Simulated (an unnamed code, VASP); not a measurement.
## One calculation of BP, two programs

```
CELL_PARAMETERS angstrom
-0.00791 2.27483 2.27483
2.27483 -0.00791 2.27483
2.27483 2.27483 -0.00791
ATOMIC_POSITIONS crystal
B 0.99986 0.99986 0.99986
P 0.25014 0.25014 0.25014
```

Change from the starting cell: strained cell.

Alike in both runs: functional PBEsol; k mesh 9 × 9 × 9; occupations gaussian, width 0.02 eV; no spin polarisation.

The unnamed code relaxed the structure, and its values are those at the end. VASP's run is a single point on that final structure, the one shown.

|  | VASP | unnamed code |
| --- | --- | --- |
| version | VASP 6.6.1 | unnamed code |
| potentials or method | VASP PAW PBE potentials, release 64 (B, P) | scalar-relativistic, plane waves, PAW |
| plane-wave cutoff (eV) | 500 | 600 |
| valence electrons in the cell | 8 | 8 |

The unnamed code gave:

| Quantity | Value |
| --- | --- |
| gap on the k mesh at the Fermi level (eV) | 1.14 |
| least direct gap on the mesh (eV) | 3.29 |
| pressure (GPa) | -4.0 |

Problem. Which values does VASP return?

Solution. gap on the k mesh at the Fermi level (eV): 1.13; least direct gap on the mesh (eV): 3.28; pressure (GPa): -3.9.

VASP's potentials were made for PBE, not for PBEsol, and the unnamed code warns of the same on its side. The unnamed code's warnings: stress scf threshold loose.

Time and hardware:

- unnamed code: 2.6 s of wall time on 4 threads of an AMD EPYC 7R13 (Zen 3), started by `dft run input.yaml --threads 4 --pin off --max-ram 10240MiB --backend cpu --events-out ev --progress --plain --runs-dir out`.

Each time is that of a single run on a shared host, so it is rough. The unnamed code's time covers its whole relaxation, of 4 steps. The unnamed code was a development build. These times show the scale of the cost.
